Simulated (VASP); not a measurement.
SiCCl2: relaxation of the atoms with PBE+D3(BJ)

SiCCl2, a slab with vacuum:

```
C Si Cl
1.0
     3.24965    0.00000    0.00000
    -1.62482    2.81428    0.00000
     0.00000    0.00000   50.27798
C Si Cl
2 2 4
Direct
  0.33333 0.66667 0.43076
  0.00000 0.00000 0.58430
  0.66667 0.33333 0.41988
  0.66667 0.33333 0.57341
  0.33333 0.66667 0.46718
  0.66667 0.33333 0.37928
  0.00000 0.00000 0.62072
  0.66667 0.33333 0.53282
```

```yaml
Program: VASP 6.6.1
Task: relaxation of the atoms
Functional: PBE
Dispersion: D3(BJ)
Potentials_or_basis: VASP PAW PBE potentials, release 64 (C, Si, Cl)
Cutoff: 520 eV
k_mesh: 9 × 9 × 1
Occupations: gaussian, width 0.02 eV
Spin: no spin polarisation
Dipole_correction: yes
Further_INCAR_settings: ALGO = Normal; EDIFF = 1e-06; IBRION = 2; EDIFFG = -0.01; NSW = 70
Atoms_held_along_some_axes_from_0: atom 0 along a and b; atom 1 along a and b
```

- Energy gained by relaxing: 1.3 meV/atom
- Ionic steps: 28
- Band gap on the k mesh: 2.07 eV
- Dispersion energy per atom: -0.209 eV

Step by step:
| step | energy change (eV) | largest force on free atoms (eV/Å) | pressure (GPa) |
| --- | --- | --- | --- |
| 1 | 0.0000 | 0.0868 | -0.13 |
| 2 | -0.0003 | 0.1001 | -0.08 |
| 3 | -0.0005 | 0.0415 | -0.10 |
| 4 | -0.0005 | 0.0297 | -0.10 |
| 5 | -0.0005 | 0.0323 | -0.10 |
| 6 | -0.0006 | 0.0324 | -0.10 |
| 7 | -0.0009 | 0.0343 | -0.11 |
| 8 | -0.0013 | 0.0382 | -0.11 |
| 9 | -0.0021 | 0.0487 | -0.12 |
| 10 | -0.0033 | 0.1091 | -0.14 |
| 11 | -0.0042 | 0.2272 | -0.18 |
| 12 | -0.0042 | 0.2253 | -0.18 |
| 13 | -0.0044 | 0.2227 | -0.18 |
| 14 | -0.0048 | 0.2139 | -0.18 |
| 15 | -0.0054 | 0.1993 | -0.17 |
| 16 | -0.0063 | 0.1638 | -0.16 |
| 17 | -0.0070 | 0.1691 | -0.14 |
| 18 | -0.0082 | 0.1427 | -0.13 |
| 19 | -0.0102 | 0.0618 | -0.09 |
| 20 | -0.0104 | 0.0363 | -0.07 |
| 21 | -0.0104 | 0.0376 | -0.07 |
| 22 | -0.0105 | 0.0286 | -0.06 |
| 23 | -0.0106 | 0.0330 | -0.05 |
| 24 | -0.0106 | 0.0162 | -0.05 |
| 25 | -0.0106 | 0.0147 | -0.05 |
| 26 | -0.0106 | 0.0140 | -0.05 |
| 27 | -0.0106 | 0.0136 | -0.05 |
| 28 | -0.0106 | 0.0048 | -0.05 |

Final structure:
```
CELL_PARAMETERS angstrom
3.24965 0.00000 0.00000
-1.62482 2.81428 0.00000
0.00000 0.00000 50.27798
ATOMIC_POSITIONS crystal
C 0.33333 0.66667 0.43399
C 0.00000 0.00000 0.58114
Si 0.66667 0.33333 0.42306
Si 0.66667 0.33333 0.57021
Cl 0.33333 0.66667 0.47030
Cl 0.66667 0.33333 0.38252
Cl 0.00000 0.00000 0.61745
Cl 0.66667 0.33333 0.52968
```

Levels at points of the mesh, in eV from the valence-band top:
```tsv
k point	band 20	band 21	band 22	band 23	band 24	band 25
(0.00, 0.00, 0.00)	-0.16	0.00	0.00	2.07	2.38	3.04
```

Wall time 26 min on 1 thread of AMD EPYC 9R45 96-Core Processor (Zen 5) (shared host), peak memory 0.59 GiB.
